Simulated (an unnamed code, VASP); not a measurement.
This is a calculation of HfN for the unnamed code.

Contents of input.yaml:

```yaml
crystal:
  lattice:
    - [0.0, 2.3002465274, 2.3002465274]
    - [2.3002465274, 0.0, 2.3002465274]
    - [2.3002465274, 2.3002465274, 0.0]
  atoms:
    - { symbol: Hf, position: [0.0, 0.0, 0.0] }
    - { symbol: "N", position: [0.5, 0.5, 0.5] }
kpoints:
  mp_grid: { grid: [10, 10, 10] }
scf:
  occupations: { method: fermi_dirac, width: 0.05 }
hamiltonian:
  xc: lda
  pseudopotentials: { kind: all_electron, lapw: { basis_error: 0.001 } }
output:
  forces: true
  stress: true
  eigenvalues: true
```

Potentials or basis: all-electron LAPW, scalar-relativistic.

Command:

```console
$ dft run input.yaml --threads 1 --pin off --max-ram 3072MiB --backend cpu --events-out ev --progress --plain --runs-dir out
```

Question: Set up the same calculation for VASP 6.6.1. Potentials there: VASP PAW LDA potentials, release 64 (Hf_pv, N).

Answer: As run (the cutoff follows the program's own potentials):

INCAR

```
  PREC = Accurate
  ENCUT = 600
  EDIFF = 1E-6
  ISMEAR = -1
  SIGMA = 0.05
  LREAL = F
  LASPH = T
  NELM = 120
  ALGO = Normal
  ISIF = 2
  LWAVE = F
  LCHARG = F
  NBANDS = 14
  GGA_COMPAT = F
```

The input KPOINTS:

```
Automatic mesh
0
Gamma
  10 10 10
```

POSCAR

```
HfN
1.0
    0.0000000000      2.3002465274      2.3002465274
    2.3002465274      0.0000000000      2.3002465274
    2.3002465274      2.3002465274      0.0000000000
Hf N
1 1
Direct
    0.0000000000      0.0000000000      0.0000000000
    0.5000000000      0.5000000000      0.5000000000
```

Potentials or basis: VASP PAW LDA potentials, release 64 (Hf_pv, N).

Run with:

```sh
$ cat potpaw_LDA.64/Hf_pv/POTCAR potpaw_LDA.64/N/POTCAR > POTCAR
$ mpirun -np 1 vasp_std > vasp.out
```

Both were run:

|  | VASP | unnamed code | unnamed code less VASP |
| --- | --- | --- | --- |
| gap on the k mesh at the Fermi level (eV) | none | none | - |
| pressure (GPa) | -23.2 | -21.8 | +1.36 |

LDA's correlation is that of Perdew and Zunger in VASP and of Perdew and Wang (1992) in the unnamed code. A gap of «none» marks a metal or a gap that the smearing closes. The unnamed code ran all-electron here, and VASP with PAW potentials.

Neither program's run includes spin-orbit coupling.

Run times:

- unnamed code: 11 s of wall time on 1 thread of an AMD EPYC 7R13 (Zen 3), started by `dft run input.yaml --threads 1 --pin off --max-ram 3072MiB --backend cpu --events-out ev --progress --plain --runs-dir out`.

Each time is that of a single run on a shared host, so it is rough. A time includes anything else that the run computed. The unnamed code was a development build.
